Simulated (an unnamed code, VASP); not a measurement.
**Cu: VASP beside the unnamed code**

File INCAR:

```
ALGO = Fast ; EDIFF = 1E-6
ENCUT = 520 ; GGA = PS
ISIF = 2 ; ISMEAR = 0
LASPH = T ; LCHARG = F
LREAL = F ; LWAVE = F
NBANDS = 18 ; NELM = 60
PREC = Accurate ; SIGMA = 0.15
```

Contents of KPOINTS:

```
k-points
0
Gamma
  24 24 12
```

File POSCAR:

```
Cu
1.0
    2.6101195699      0.0000000000      0.0000000000
   -1.3050597849      2.1945920917      0.0000000000
    0.0000000000      0.0000000000      4.1125710000
Cu
2
Direct
    0.3333333333      0.6666666667      0.2500000000
    0.6666666667      0.3333333333      0.7500000000
```

Input for the unnamed code:

```yaml
crystal:
  lattice:
    - [2.6101195699, 0.0, 0.0]
    - [-1.3050597849, 2.1945920917, 0.0]
    - [0.0, 0.0, 4.112571]
  atoms:
    - { symbol: Cu, position: [0.3333333333, 0.6666666667, 0.25] }
    - { symbol: Cu, position: [0.6666666667, 0.3333333333, 0.75] }
basis:
  ecutwfc: 420
kpoints:
  mp_grid: { grid: [24, 24, 12] }
hamiltonian:
  xc: pbesol
scf:
  occupations: { method: gaussian, width: 0.15 }
output:
  forces: true
  stress: true
  eigenvalues: true
```

Change from the starting cell: strain +0.0300 x Voigt [1, 0, 0, 0, 0, 0], atoms carried along.

Alike in both runs: task single point; functional PBEsol; k mesh 24 × 24 × 12; occupations gaussian, width 0.15 eV; no spin polarisation.

|  | VASP | unnamed code |
| --- | --- | --- |
| version | VASP 6.6.1 | unnamed code |
| potentials or method | VASP PAW PBE potentials, release 64 (Cu) | scalar-relativistic, plane waves, PAW |
| plane-wave cutoff (eV) | 520 | 420 |
| valence electrons in the cell | 22 | 38 |

|  | VASP | unnamed code | unnamed code less VASP |
| --- | --- | --- | --- |
| gap on the k mesh at the Fermi level (eV) | none | none | - |
| pressure (GPa) | -5.1 | -5.8 | -0.66 |
| traceless stress, the component that is largest in VASP (GPa) | -3.05 | -3.06 | -0.008 |
| rms of the force components (eV/Å) | 0.031 | 0.031 | +0.0005 |

VASP's potentials were made for PBE, not for PBEsol. Atom by atom the forces differ by 0.001 eV/Å (rms over components). A gap of «none» marks a metal or a gap that the smearing closes. The functional is the same, so the differences come from potentials, cutoffs and numerics. VASP's potentials hold 22 valence electrons a cell and the unnamed code's 38, so a difference there can come from the potentials and not from the codes.

Time and hardware:

- unnamed code: 25 s of wall time on 1 thread of an Intel Xeon Platinum 8259CL (Skylake/Cascade Lake), started by `dft run input.yaml --threads 1 --pin off --max-ram 2560MiB --backend cpu --events-out ev --progress --plain --runs-dir out`.

Each run was timed once on a host shared with other jobs, which can slow it. A time includes anything else that the run computed. The unnamed code was a development build.
